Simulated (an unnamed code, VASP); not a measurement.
# One calculation of MoS2, two programs

Contents of POSCAR:

```
MoS2
1.0
    1.5800000000      0.9122134253      6.1500000000
   -1.5800000000      0.9122134253      6.1500000000
    0.0000000000     -1.8244268506      6.1500000000
Mo S
1 2
Direct
    0.0000000000      0.0000000000      0.0000000000
    0.2500000000      0.2500000000      0.2500000000
    0.4170003333      0.4170003333      0.4170003333
```

File INCAR.step1:

```
SYSTEM = MoS2
ALGO = Normal ; EDIFF = 1E-5
ENCUT = 550 ; GGA = PE
GGA_COMPAT = .False. ; ISMEAR = 0
LASPH = .True. ; LCHARG = .False.
LREAL = .False. ; LWAVE = .True.
NBANDS = 20 ; NELM = 120
PREC = Accurate ; SIGMA = 0.1
```

Contents of INCAR.step2:

```
SYSTEM = MoS2
ALGO = Normal ; EDIFF = 1E-6
ENCUT = 550 ; GGA_COMPAT = .False.
ISIF = 2 ; ISMEAR = 0
ISTART = 1 ; LASPH = .True.
LCHARG = .True. ; LELF = .True.
LMIXTAU = .True. ; LREAL = .False.
LVHAR = .True. ; LWAVE = .False.
METAGGA = R2SCAN ; NBANDS = 20
NELM = 120 ; PREC = Accurate
SIGMA = 0.1
```

Contents of KPOINTS:

```
k-points
0
Gamma
  7 7 7
  0 0 0
```

Input for the unnamed code:

```yaml
crystal:
  lattice:
    a: 3.16
    b: 3.16
    c: 18.45
    alpha: 90.0
    beta: 90.0
    gamma: 120.0
  space_group: 160
  atoms:
    - { symbol: Mo, position: [0.0, 0.0, 0.0] }
    - { symbol: S, position: [0.0, 0.0, 0.25] }
    - { symbol: S, position: [0.3333333333333333, 0.6666666666666666, 0.083667] }
  reduce_to_primitive: true
kpoints:
  mp_grid:
    grid: [7, 7, 7]
hamiltonian:
  xc: r2scan
  pseudopotentials:
    kind: nc
scf:
  algorithm: direct_min
  n_extra_bands: 2
  convergence:
    dr2_threshold: 1.0e-08
  lower_state_search: "off"
  mixing:
    algorithm: broyden
    preconditioner: kerker_dos
  occupations:
    method: gaussian
    width: 0.1
```

Alike in both runs: task single point; functional r2SCAN; k mesh 7 × 7 × 7; occupations gaussian, width 0.1 eV; no spin polarisation.

|  | VASP | unnamed code |
| --- | --- | --- |
| version | VASP 6.6.1 | unnamed code |
| potentials or method | VASP PAW PBE potentials, release 64 (Mo_sv, S), cutoff 550 eV | plane waves |
| valence electrons in the cell | 26 | 26 |

The unnamed code gave:

```
gap on the k mesh at the Fermi level (eV) : 1.18
```

Question: What did VASP give for the same quantities?

Answer: gap on the k mesh at the Fermi level (eV): 1.19.

VASP's potentials were made for PBE, not for r2SCAN.

Time and hardware:

- unnamed code: 76 s of wall time on 1 thread of an Arm Neoverse V2.

Each time is that of a single run on a shared host, so it is rough. A run may also have computed things that aren't shown. The unnamed code was a development build. These times show the scale of the cost.
